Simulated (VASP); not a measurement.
A run of VASP 6.6.1 is set up as follows.

File INCAR:

```
ALGO = Normal
EDIFF = 1E-6
ENCUT = 520
GGA = PS
ISIF = 2
ISMEAR = 0
LASPH = T
LCHARG = F
LREAL = F
LWAVE = F
NBANDS = 28
NELM = 80
PREC = Accurate
SIGMA = 0.15
```

Contents of KPOINTS:

```
k-points
0
Gamma
  12 12 12
```

File POSCAR:

```
TiCo3
1.0
    3.2921146286      0.0000000000      0.0000000000
    0.0000000000      3.2921146286      0.0000000000
    0.0000000000      0.0000000000      3.2921146286
Ti Co
1 3
Direct
    0.0000000000      0.0000000000      0.0000000000
    0.0000000000      0.5000000000      0.5000000000
    0.5000000000      0.0000000000      0.5000000000
    0.5000000000      0.5000000000      0.0000000000
```

Potentials or basis: VASP PAW PBE potentials, release 64 (Ti_sv, Co).

Command:

```sh
$ cat potpaw_PBE.64/Ti_sv/POTCAR potpaw_PBE.64/Co/POTCAR > POTCAR
$ mpirun -np 1 vasp_std > vasp.out
```

(1) Predict the pressure.

(2) Predict the band gap on the k mesh.

## Answers

(1) 76.6 GPa.

(2) zero (an odd number of electrons rules out a gap without spin polarisation).

Caveat: the cell stands under pressure; the PAW data sets were made with another functional, which shifts forces and pressure a little; the run has no spin polarisation.

The PBEsol single point behind this (4 atoms in its input) took 59 s on one MPI rank of Intel Xeon Platinum 8259CL (Skylake/Cascade Lake). The host was shared with other jobs.
